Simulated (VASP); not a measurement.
A run of VASP 6.6.1 is set up as follows.

INCAR

```
PREC = Accurate
ENCUT = 520
EDIFF = 1E-7
ISMEAR = 0
SIGMA = 0.1
LREAL = F
LASPH = T
NELM = 80
ALGO = Normal
ISIF = 2
LWAVE = F
LCHARG = F
LDIPOL = T
IDIPOL = 3
DIPOL = 0.5 0.5 0.352
GGA = PS
IBRION = 2
NSW = 36
EDIFFG = -0.025
```

The input KPOINTS:

```
Automatic mesh
0
Gamma
  10 10 1
```

File POSCAR:

```
HPt3
1.0
    2.7704032196      0.0000000000      0.0000000000
    0.0000000000      2.7704032196      0.0000000000
    0.0000000000      0.0000000000     19.2978325186
Pt H
3 1
Selective dynamics
Direct
    0.5000000000      0.5000000000      0.2072771642  F F F
    0.0000000000      0.0000000000      0.3057065440  F F F
    0.5000000000      0.5000000000      0.4040781529  F F F
    0.5000000000      0.5000000000      0.4911345618  F F T
```

Potentials or basis: VASP PAW PBE potentials, release 64 (Pt, H).

Command:

```console
$ cat potpaw_PBE.64/Pt/POTCAR potpaw_PBE.64/H/POTCAR > POTCAR
$ mpirun -np 1 vasp_std > vasp.out
```

Task: What does it give for the band gap on the k mesh?

Result: Zero (an odd number of electrons rules out a gap without spin polarisation).

Task: Estimate the energy gained by relaxing.

Result: 26.0 meV/atom.

Final structure:
```
Pt H
1.0
     2.77040    0.00000    0.00000
     0.00000    2.77040    0.00000
     0.00000    0.00000   19.29783
Pt H
3 1
Direct
  0.50000 0.50000 0.20728
  0.00000 0.00000 0.30571
  0.50000 0.50000 0.40408
  0.50000 0.50000 0.48503
```

Caveat: spin-orbit coupling is left out, which moves the levels of the heavy elements.

Time and hardware: the PBEsol relaxation behind this (4 atoms in its input) took 2.9 min of wall time on one MPI rank of Intel Xeon 8481C. The host was shared with other jobs, which can slow a run.
